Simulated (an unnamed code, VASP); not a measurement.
Given: the input of a run of the unnamed code on Li2Se.

Contents of input.yaml:

```yaml
crystal:
  lattice:
    - [0.0, 2.9823483861, 2.9823483861]
    - [2.9823483861, 0.0, 2.9823483861]
    - [2.9823483861, 2.9823483861, 0.0]
  atoms:
    - { symbol: Se, position: [0.0, 0.0, 0.0] }
    - { symbol: Li, position: [0.75, 0.75, 0.75] }
    - { symbol: Li, position: [0.25, 0.25, 0.25] }
hamiltonian:
  xc: pbesol
  pseudopotentials: { kind: paw }
kpoints:
  mp_grid: { grid: [8, 8, 8] }
scf:
  occupations: { method: fermi_dirac, width: 0.05 }
output:
  forces: true
  stress: true
  eigenvalues: true
```

Potentials or basis: unnamed-code PAW.

Command:

```bash
$ dft run input.yaml --threads 1 --pin off --max-ram 3584MiB --backend cpu --events-out ev --progress --plain --runs-dir out
```

**Question.** Translate it to VASP 6.6.1. Potentials there: VASP PAW PBE potentials, release 64 (Se, Li_sv).

**Answer.** As run (the cutoff follows the program's own potentials):

Contents of INCAR:

```
SYSTEM = Li2Se
ALGO = Normal
EDIFF = 1E-6
ENCUT = 750
GGA = PS
GGA_COMPAT = .FALSE.
ISIF = 2
ISMEAR = -1
LASPH = .TRUE.
LCHARG = .FALSE.
LREAL = .FALSE.
LWAVE = .FALSE.
NBANDS = 13
NELM = 120
PREC = Accurate
SIGMA = 0.05
```

The input KPOINTS:

```
k-points
0
G
  8 8 8
  0 0 0
```

The input POSCAR:

```
Li2Se
1.0
    0.0000000000      2.9823483861      2.9823483861
    2.9823483861      0.0000000000      2.9823483861
    2.9823483861      2.9823483861      0.0000000000
Se Li
1 2
Direct
    0.0000000000      0.0000000000      0.0000000000
    0.7500000000      0.7500000000      0.7500000000
    0.2500000000      0.2500000000      0.2500000000
```

Potentials or basis: VASP PAW PBE potentials, release 64 (Se, Li_sv).

Launch:

```bash
$ cat potpaw_PBE.64/Se/POTCAR potpaw_PBE.64/Li_sv/POTCAR > POTCAR
$ mpirun -np 1 vasp_std > vasp.out
```

Both were run:

|  | VASP | unnamed code | unnamed code less VASP |
| --- | --- | --- | --- |
| gap on the k mesh at the Fermi level (eV) | 2.82 | 2.82 | +0.006 |
| least direct gap on the mesh (eV) | 3.32 | 3.32 | -0.003 |
| pressure (GPa) | -0.3 | -0.3 | -0.01 |

VASP's potentials were made for PBE, not for PBEsol. VASP's potentials hold 12 valence electrons a cell and the unnamed code's 22, so a difference there can come from the potentials and not from the codes.

How long it took:

|  | unnamed code | VASP |
| --- | --- | --- |
| wall time | 1 s | not given |
| run on | 1 thread | 1 core |
| processor | Intel Xeon at 2.3 GHz | Intel Xeon 6975P-C (Granite Rapids) |
| launch command | `dft run input.yaml --threads 1 --pin off --max-ram 3584MiB --backend cpu --events-out ev --progress --plain --runs-dir out` | `mpirun -np 1 vasp_std > vasp.out` |

Each time is that of a single run on a host shared with other jobs, which can slow it. A time includes anything else that the run computed. The unnamed code was a development build.
